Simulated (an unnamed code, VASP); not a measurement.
# NaHF2 in VASP and in the unnamed code

Contents of INCAR:

```
PREC = Accurate
ENCUT = 520
EDIFF = 1E-7
ISMEAR = -1
SIGMA = 0.03
LREAL = False
LASPH = True
NELM = 100
ALGO = Normal
ISIF = 2
LWAVE = False
LCHARG = False
NBANDS = 19
```

The input KPOINTS:

```
regular mesh
0
Gamma
  7 7 7
```

The input POSCAR:

```
NaHF2
1.0
    1.6972920983      0.9799320498      4.5708320076
   -1.6972920983      0.9799320498      4.5708320076
    0.0000000000     -1.9598640997      4.5708320076
Na H F
1 1 2
Direct
    0.0000000000      0.0000000000      0.0000000000
    0.5000000000      0.5000000000      0.5000000000
    0.5829188200      0.5829188200      0.5829188200
    0.4170811800      0.4170811800      0.4170811800
```

Input for the unnamed code:

```yaml
crystal:
  lattice:
    - [1.6972920983, 0.9799320498, 4.5708320076]
    - [-1.6972920983, 0.9799320498, 4.5708320076]
    - [0.0, -1.9598640997, 4.5708320076]
  atoms:
    - { symbol: Na, position: [0.0, 0.0, 0.0] }
    - { symbol: H, position: [0.5, 0.5, 0.5] }
    - { symbol: F, position: [0.58291882, 0.58291882, 0.58291882] }
    - { symbol: F, position: [0.41708118, 0.41708118, 0.41708118] }
kpoints:
  mp_grid: { grid: [7, 7, 7] }
scf:
  occupations: { method: fermi_dirac, width: 0.03 }
hamiltonian:
  xc: lda
  pseudopotentials: { kind: paw }
output:
  forces: true
  stress: true
  eigenvalues: true
  populations: true
```

Change from the starting cell: shortest bond scaled by 1, PAW files.

Alike in both runs: task single point; functional LDA; k mesh 7 × 7 × 7; occupations fermi-dirac, width 0.03 eV; no spin polarisation.

|  | VASP | unnamed code |
| --- | --- | --- |
| version | VASP 6.6.1 | unnamed code |
| potentials or method | VASP PAW LDA potentials, release 64 (Na_pv, H, F) | PAW with the unnamed code's default frozen-core files, scalar-relativistic |
| plane-wave cutoff (eV) | 520 | 420 |
| valence electrons in the cell | 22 | 24 |

|  | VASP | unnamed code | unnamed code less VASP |
| --- | --- | --- | --- |
| gap on the k mesh at the Fermi level (eV) | 6.75 | 6.78 | +0.030 |
| pressure (GPa) | -1.3 | -1.4 | -0.07 |
| traceless stress, the component that is largest in VASP (GPa) | 0.72 | 0.08 | -0.641 |
| rms of the force components (eV/Å) | 0.094 | 0.054 | -0.0401 |

LDA's correlation is that of Perdew and Zunger in VASP and of Perdew and Wang (1992) in the unnamed code. Atom by atom the forces differ by 0.040 eV/Å (rms over components). VASP's potentials hold 22 valence electrons a cell and the unnamed code's 24, so a difference there can come from the potentials and not from the codes.

How long it took:

|  | VASP | unnamed code |
| --- | --- | --- |
| wall time | not given | 0.65 s |
| run on | 1 core | 1 thread |
| processor | Intel Xeon Platinum 8488C (Sapphire Rapids) | AMD EPYC 9R45 (Zen 5) |
| launch command | `mpirun -np 1 vasp_std > vasp.out` | `dft run input.yaml --threads 1 --pin off --max-ram 3072MiB --backend cpu --events-out ev --progress --plain --runs-dir out` |

Each run was timed once on a host shared with other jobs, which can slow it. A time includes anything else that the run computed. The unnamed code was a development build.
